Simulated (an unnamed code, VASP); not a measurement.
**Fe: VASP beside the unnamed code**

Contents of INCAR:

```
SYSTEM = Fe
ALGO = Normal ; DIPOL = 0.5 0.5 0.500
EDIFF = 1E-6 ; ENCUT = 520
GGA = PE ; IDIPOL = 3
ISIF = 2 ; ISMEAR = -1
ISPIN = 2 ; LASPH = .True.
LCHARG = .False. ; LDIPOL = .True.
LMAXMIX = 4 ; LORBIT = 11
LREAL = .False. ; LWAVE = .False.
MAGMOM = 2.5 2.5 2.5 2.5 2.5 2.5 2.5 ; NBANDS = 41
NELM = 150 ; PREC = Accurate
SIGMA = 0.1
```

File KPOINTS:

```
k-points
0
Gamma
  11 11 1
  0 0 0
```

POSCAR

```
Fe
1.0
    4.0041382862      0.0000000000      0.0000000000
   -2.0020691431      3.4676854761      0.0000000000
    0.0000000000      0.0000000000     13.7487000000
Fe
7
Direct
    0.0000000000      0.0000000000      0.3273035728
    0.3333333333      0.6666666667      0.3856349492
    0.6666666667      0.3333333333      0.4333509308
    0.0000000000      0.0000000000      0.5000000251
    0.3333333333      0.6666666667      0.5666490719
    0.6666666667      0.3333333333      0.6143650207
    0.0000000000      0.0000000000      0.6726964272
```

Input for the unnamed code:

```yaml
crystal:
  lattice:
    - [4.0041382862, 0.0, 0.0]
    - [-2.0020691431, 3.4676854761, 0.0]
    - [0.0, 0.0, 13.7487]
  atoms:
    - { symbol: Fe, position: [0.0, 0.0, 0.3273035728], spin: 2.5 }
    - { symbol: Fe, position: [0.3333333333, 0.6666666667, 0.3856349492], spin: 2.5 }
    - { symbol: Fe, position: [0.6666666667, 0.3333333333, 0.4333509308], spin: 2.5 }
    - { symbol: Fe, position: [0.0, 0.0, 0.5000000251], spin: 2.5 }
    - { symbol: Fe, position: [0.3333333333, 0.6666666667, 0.5666490719], spin: 2.5 }
    - { symbol: Fe, position: [0.6666666667, 0.3333333333, 0.6143650207], spin: 2.5 }
    - { symbol: Fe, position: [0.0, 0.0, 0.6726964272], spin: 2.5 }
magnetization:
  spin_polarized: true
kpoints:
  mp_grid: { grid: [11, 11, 1] }
scf:
  occupations: { method: fermi_dirac, width: 0.1 }
hamiltonian:
  xc: pbe
  pseudopotentials: { kind: paw }
output:
  forces: true
  stress: true
  eigenvalues: true
efield:
  axis: 3
  amplitude: 0
  dipole_correction: true
```

Alike in both runs: task single point; functional PBE; k mesh 11 × 11 × 1; occupations fermi-dirac, width 0.1 eV; collinear spin.

```csv
,VASP,unnamed code
version,VASP 6.6.1,unnamed code
potentials or method,"VASP PAW PBE potentials, release 64 (Fe)","PAW with the unnamed code's default frozen-core files, scalar-relativistic"
plane-wave cutoff (eV),520,420
valence electrons in the cell,56,112
```

VASP gave:

- rms of the force components (eV/Å): 0.006
- net moment per atom (μB): 2.59
- size of the moment on the site where the two differ most (μB): 2.85

Task: Estimate the unnamed code's values.

Result: rms of the force components (eV/Å): 0.003; net moment per atom (μB): 2.57; size of the moment on the site where the two differ most (μB): 2.81.

Site moments also hang on the region over which each program counts them. Atom by atom the forces differ by 0.005 eV/Å (rms over components). VASP's potentials hold 56 valence electrons a cell and the unnamed code's 112, so a difference there can come from the potentials and not from the codes. The unnamed code's warnings: vacuum density over bound.

Time and hardware:

- unnamed code: 15 s of wall time on 4 threads of an Intel Xeon Platinum 8488C (Sapphire Rapids), started by `dft run input.yaml --threads 4 --pin off --max-ram 12288MiB --backend cpu --events-out ev --progress --plain --runs-dir out`.

Each time is that of a single run on a host shared with other jobs, which can slow it. A time includes anything else that the run computed. The unnamed code was a development build.
